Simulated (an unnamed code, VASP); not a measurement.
# GdO: VASP beside the unnamed code

```
CELL_PARAMETERS angstrom
0.00000 2.70000 2.70000
2.70000 0.00000 2.70000
2.70000 2.70000 0.00000
ATOMIC_POSITIONS crystal
Gd 0.00000 0.00000 0.00000
O 0.25000 0.25000 0.25000
```

Alike in both runs: task single point; functional r2SCANh; k mesh 5 × 5 × 5; occupations fermi-dirac, width 0.05 eV; collinear spin.

```csv
,VASP,unnamed code
version,VASP 6.6.1,unnamed code
potentials or method,"VASP PAW PBE potentials, release 64 (Gd, O)",unnamed-code PAW
plane-wave cutoff (eV),520,500
valence electrons in the cell,24,24
```

The unnamed code gave:

* gap on the k mesh at the Fermi level (eV): none
* pressure (GPa): -2.5
* net moment per atom (μB): 3.99
* size of the moment on the site where the two differ most (μB): 7.05

Problem. Which values does VASP return?

Solution. gap on the k mesh at the Fermi level (eV): none; pressure (GPa): -2.5; net moment per atom (μB): 3.99; size of the moment on the site where the two differ most (μB): 7.01.

VASP's potentials were made for PBE, not for r2SCANh. Site moments also hang on the region over which each program counts them. A gap of «none» marks a metal or a gap that the smearing closes.

The k mesh is coarse, so the values compare programs but aren't converged. Spin-orbit coupling is off throughout. Noted on the unnamed code's run: the magnetic or orbital state may not be the lowest.

Time and hardware:

|  | VASP | unnamed code |
| --- | --- | --- |
| wall time | not given | 28 s |
| run on | 4 cores (one MPI rank each) | 2 threads |
| processor | virtual AMD Turin | AMD EPYC 7R13 (Zen 3) |
| GPUs | none | 1 NVIDIA H100 GPU |
| launch command | `mpirun -np 4 vasp_std > vasp.out` | not recorded |

Each run was timed once on a host shared with other jobs, which can slow it. A run may also have computed things that aren't shown. The unnamed code was a development build. These times show the scale of the cost.
